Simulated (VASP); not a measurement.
Input of a VASP 6.6.1 run:

Contents of INCAR:

```
ALGO     = Normal         # electronic algorithm
DIPOL    = 0.5 0.5 0.500
EDIFF    = 1E-6           # SCF threshold, eV
ENCUT    = 400            # plane-wave cutoff, eV
GGA      = PE             # functional
GGA_COMPAT= F            
IDIPOL   = 3            
ISIF     = 2              # what is computed and relaxed
ISMEAR   = 0              # smearing method
IVDW     = 12             # dispersion correction
LASPH    = T              # aspherical terms in the spheres
LCHARG   = F              # write CHGCAR
LDIPOL   = T            
LREAL    = F              # projectors in reciprocal space
LWAVE    = F              # write WAVECAR
NBANDS   = 20             # bands
NELM     = 120            # most SCF steps
NELMDL   = -8           
PREC     = Accurate       # precision mode
SIGMA    = 0.02           # smearing width, eV
```

Contents of KPOINTS:

```
k-points
0
Gamma
  12 12 1
```

File POSCAR:

```
WSeS
1.0
    3.2640000000      0.0000000000      0.0000000000
   -1.6320000000      2.8267069180      0.0000000000
    0.0000000000      0.0000000000     32.0000000000
W S Se
1 1 1
Direct
    0.0000000000      0.0000000000      0.5019759505
    0.3333333333      0.6666666667      0.5526930488
    0.3333333333      0.6666666667      0.4454742988
```

Potentials or basis: VASP PAW PBE potentials, release 64 (W_sv, S, Se).

Launch:

```sh
$ cat potpaw_PBE.64/W_sv/POTCAR potpaw_PBE.64/S/POTCAR potpaw_PBE.64/Se/POTCAR > POTCAR
$ mpirun -np 1 vasp_std > vasp.out
```

(1) What does it give for the largest force?

(2) What does it give for the band gap on the k mesh?

(3) Estimate the dispersion energy per atom.

Answers

(1) 1.589 eV/Å.

(2) 1.51 eV (least direct gap 1.83 eV).

(3) -0.309 eV.

Caveat: spin-orbit coupling is left out, which moves the levels of the heavy elements.

Run time: the PBE+D3(BJ) single point behind this (3 atoms in its input) needed 2.1 min (wall time) on one MPI rank of Intel Xeon (Emerald Rapids). The host was shared with other jobs, which can slow a run.
